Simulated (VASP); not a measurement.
Write the native input for VASP 6.6.1 that does the following.

- Task: single point
- Functional: PBE
- Potentials or basis: VASP PAW PBE potentials, release 64 (In_d, Sb, As)
- Cutoff: 520 eV
- k mesh: 6 × 6 × 6
- Occupations: gaussian, width 0.1 eV
- Spin: no spin polarisation
- Dipole correction: no
- Further INCAR settings: ALGO = Normal; EDIFF = 1e-07; NBANDS = 46

The structure of In4Sb3As lies in POSCAR:

```
In4Sb3As
1.0
    6.3242086822      0.0000000000      0.0000000000
    0.0000000000      6.3242086822      0.0000000000
    0.0000000000      0.0000000000      6.3242086822
In Sb As
4 3 1
Direct
    0.2411366931      0.7588633069      0.2411366931
    0.2411366931      0.2411366931      0.7588633069
    0.7588633069      0.7588633069      0.7588633069
    0.7588633069      0.2411366931      0.2411366931
    0.0000000000      0.5000000000      0.5000000000
    0.5000000000      0.5000000000      0.0000000000
    0.5000000000      0.0000000000      0.5000000000
    0.0000000000      0.0000000000      0.0000000000
```

The input as run:

INCAR

```
PREC = Accurate ; ENCUT = 520
EDIFF = 1E-7 ; ISMEAR = 0
SIGMA = 0.1 ; LREAL = F
LASPH = T ; NELM = 100
ALGO = Normal ; ISIF = 2
LWAVE = F ; LCHARG = F
GGA = PE ; NBANDS = 46
```

KPOINTS

```
Automatic mesh
0
Gamma
  6 6 6
```

Potentials or basis: VASP PAW PBE potentials, release 64 (In_d, Sb, As).

The run is started by

```console
$ cat potpaw_PBE.64/In_d/POTCAR potpaw_PBE.64/Sb/POTCAR potpaw_PBE.64/As/POTCAR > POTCAR
$ mpirun -np 1 vasp_std > vasp.out
```

It gave:

```yaml
Pressure: 4.6 GPa
Largest_force: 0.008 eV/Å
Band_gap_on_the_k_mesh: zero (filled and empty bands touch)
```

Caveat: the cell stands under pressure; semilocal functionals underestimate gaps, and a narrow one can read as zero; spin-orbit coupling is left out, which moves the levels of the heavy elements.

Wall time 2.2 min on 1 thread of Intel(R) Xeon(R) 6975P-C (Granite Rapids), on a shared host, peak memory 0.46 GiB.
